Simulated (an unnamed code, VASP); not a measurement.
## One calculation of Te, two programs

Contents of INCAR:

```
SYSTEM = Te
  PREC = Accurate
  ENCUT = 520
  EDIFF = 1E-6
  ISMEAR = -1
  SIGMA = 0.1
  LREAL = .False.
  LASPH = .True.
  NELM = 60
  ALGO = Normal
  ISIF = 2
  LWAVE = .False.
  LCHARG = .False.
  GGA = PS
  NBANDS = 13
```

Contents of KPOINTS:

```
regular mesh
0
Gamma
  10 10 10
  0 0 0
```

POSCAR

```
Te
1.0
    0.0000000000      2.6635059614      2.6635059614
    2.6635059614      0.0000000000      2.6635059614
    2.6635059614      2.6635059614      0.0000000000
Te
2
Direct
   -0.1250000000     -0.1250000000     -0.1250000000
    0.1250000000      0.1250000000      0.1250000000
```

Input for the unnamed code:

```yaml
crystal:
  lattice:
    - [0.0, 2.6635059614, 2.6635059614]
    - [2.6635059614, 0.0, 2.6635059614]
    - [2.6635059614, 2.6635059614, 0.0]
  atoms:
    - { symbol: Te, position: [-0.125, -0.125, -0.125] }
    - { symbol: Te, position: [0.125, 0.125, 0.125] }
kpoints:
  mp_grid: { grid: [10, 10, 10] }
  band_path:
    path:
      - [0.0, 0.0, 0.0]
      - [0.5, 0.0, 0.5]
      - [0.625, 0.25, 0.625]
      - [0.375, 0.375, 0.75]
      - [0.0, 0.0, 0.0]
      - [0.5, 0.5, 0.5]
      - [0.5, 0.25, 0.75]
      - [0.5, 0.0, 0.5]
    npoints: 8
scf:
  occupations: { method: fermi_dirac, width: 0.1 }
hamiltonian:
  xc: pbesol
  pseudopotentials: { kind: all_electron, lapw: { basis_error: 0.001 } }
output:
  forces: true
  stress: true
  eigenvalues: true
  populations: true
  dos: { projected: true, de: 0.2, e_range: [-14, 8] }
```

Change from the starting cell: volume scaled by 0.43, LAPW.

Alike in both runs: task single point; functional PBEsol; k mesh 10 × 10 × 10; occupations fermi-dirac, width 0.1 eV; no spin polarisation.

|  | VASP | unnamed code |
| --- | --- | --- |
| version | VASP 6.6.1 | unnamed code |
| potentials or method | VASP PAW PBE potentials, release 64 (Te), cutoff 520 eV | all-electron LAPW, scalar-relativistic |

VASP gave:

* pressure (GPa): 157.4

Problem. Which values does the unnamed code return?

Solution. Pressure (GPa): 154.4.

VASP's potentials were made for PBE, not for PBEsol. Both programs put the cell under a high pressure, so it lies far from rest at this level. The unnamed code ran all-electron here, and VASP with PAW potentials.

Spin-orbit coupling is off throughout. Noted on VASP's run: the cell as given lies far from equilibrium.

Time and hardware:

- unnamed code: 47 s of wall time on 1 thread of an Arm Neoverse V1, started by `dft run input.yaml --threads 1 --pin off --max-ram 2048MiB --backend cpu --events-out ev --progress --plain --runs-dir out`.

Each run was timed once on a host shared with other jobs, which can slow it. A run may also have computed things that aren't shown. The unnamed code was a development build.
